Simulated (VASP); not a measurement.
Runs of VASP 6.6.1 on Cu. The structure is that of space group P6_3/mmc (No. 194), or close to it. The cells are those of the table. This isn't the form of Cu at room conditions, which is fcc.

| task | level | potentials or basis | cell | k mesh | cutoff (eV) | grid for exact exchange (PRECFOCK) | share of exact exchange | gap on the mesh (eV) | pressure (GPa) |
| --- | --- | --- | --- | --- | --- | --- | --- | --- | --- |
| single point | r2SCAN | VASP PAW PBE potentials, release 64 (Cu) | a = 2.482, b = 2.482, c = 4.029 Å, angles 90.0, 90.0, 120.0°, 2 atoms | 12 × 12 × 7 | 660 | - | - | none | 12.8 |
| single point | PBE0 | VASP PAW PBE potentials, release 64 (Cu) | a = 2.482, b = 2.482, c = 4.029 Å, angles 90.0, 90.0, 120.0°, 2 atoms | 6 × 6 × 4 | 520 | Normal | 0.25 | none | (a) |
| relaxation of cell and atoms | revPBE | VASP PAW PBE potentials, release 64 (Cu_sv_GW) | relaxed from a = 2.534, b = 2.534, c = 4.113 Å, angles 90.0, 90.0, 120.0°, 2 atoms | 12 × 12 × 7 | 820 | - | - | none | 0.1 |
| single point | r2SCAN | VASP PAW PBE potentials, release 64 (Cu) | a = 2.500, b = 2.500, c = 4.057 Å, angles 90.0, 90.0, 120.0°, 2 atoms | 12 × 12 × 7 | 660 | - | - | none | 8.4 |

Alike in all rows: no spin polarisation; smearing fermi-dirac 0.05 eV.

Problem. Estimate the missing entries.

Solution. (a) 20.1.

Caveats: some runs use coarse meshes; the PAW data sets were made with another functional, which shifts forces and pressure a little; the cell stands under pressure (at least some runs).

A gap of «none» marks levels without a gap at the run's occupations.

The runs don't all hold the same shells in valence.

Wall-clock times with 2 atoms in the input: r2SCAN single point (2 runs), 2.1 to 2.2 min each on one MPI rank of AMD EPYC 7R13 (Zen 3); revPBE cell relaxation, 7.7 min on one MPI rank of Intel Xeon Platinum 8259CL (Skylake/Cascade Lake); PBE0 single point, 21 min on one MPI rank of Intel Xeon Platinum 8488C (Sapphire Rapids). Launch command: `mpirun -np 1 vasp_std > vasp.out`. This isn't a like-for-like benchmark. The hosts were shared with other jobs, which can slow a run.
